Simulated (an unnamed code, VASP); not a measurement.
Zr in VASP and in the unnamed code

File INCAR:

```
PREC = Accurate
ENCUT = 520
EDIFF = 1E-6
ISMEAR = 0
SIGMA = 0.1
LREAL = F
LASPH = T
NELM = 100
ALGO = Fast
ISIF = 2
LWAVE = F
LCHARG = F
GGA = PE
NBANDS = 58
```

File KPOINTS:

```
Automatic mesh
0
Gamma
  4 4 4
```

File POSCAR:

```
Zr
1.0
    5.7542859044      0.0000000000      0.0000000000
    0.0000000000      5.7542859044      0.0000000000
    0.0000000000      0.0000000000      5.7542859044
Zr
8
Direct
    0.5000000000      0.5000000000      0.5000000000
    0.0000000000      0.0000000000      0.0000000000
    0.2500000000      0.0000000000      0.5000000000
    0.5000000000      0.2500000000      0.0000000000
    0.5000000000      0.7500000000      0.0000000000
    0.7500000000      0.0000000000      0.5000000000
    0.0000000000      0.5000000000      0.7500000000
    0.0000000000      0.5000000000      0.2500000000
```

Input for the unnamed code:

```yaml
crystal:
  lattice:
    - [5.7542859044, 0.0, 0.0]
    - [0.0, 5.7542859044, 0.0]
    - [0.0, 0.0, 5.7542859044]
  atoms:
    - { symbol: Zr, position: [0.5, 0.5, 0.5] }
    - { symbol: Zr, position: [0.0, 0.0, 0.0] }
    - { symbol: Zr, position: [0.25, 0.0, 0.5] }
    - { symbol: Zr, position: [0.5, 0.25, 0.0] }
    - { symbol: Zr, position: [0.5, 0.75, 0.0] }
    - { symbol: Zr, position: [0.75, 0.0, 0.5] }
    - { symbol: Zr, position: [0.0, 0.5, 0.75] }
    - { symbol: Zr, position: [0.0, 0.5, 0.25] }
basis:
  ecutwfc: 420
kpoints:
  mp_grid: { grid: [4, 4, 4] }
hamiltonian:
  xc: pbe
scf:
  occupations: { method: gaussian, width: 0.1 }
  lower_state_search: "off"
output:
  forces: true
  stress: true
  eigenvalues: true
```

Alike in both runs: task single point; functional PBE; k mesh 4 × 4 × 4; occupations gaussian, width 0.1 eV; no spin polarisation.

|  | VASP | unnamed code |
| --- | --- | --- |
| version | VASP 6.6.1 | unnamed code |
| potentials or method | VASP PAW PBE potentials, release 64 (Zr_sv) | scalar-relativistic, plane waves, PAW |
| plane-wave cutoff (eV) | 520 | 420 |
| valence electrons in the cell | 96 | 96 |

|  | VASP | unnamed code | unnamed code less VASP |
| --- | --- | --- | --- |
| gap on the k mesh at the Fermi level (eV) | none | none | - |
| pressure (GPa) | -3.0 | -3.0 | -0.03 |

A gap of «none» marks a metal or a gap that the smearing closes.
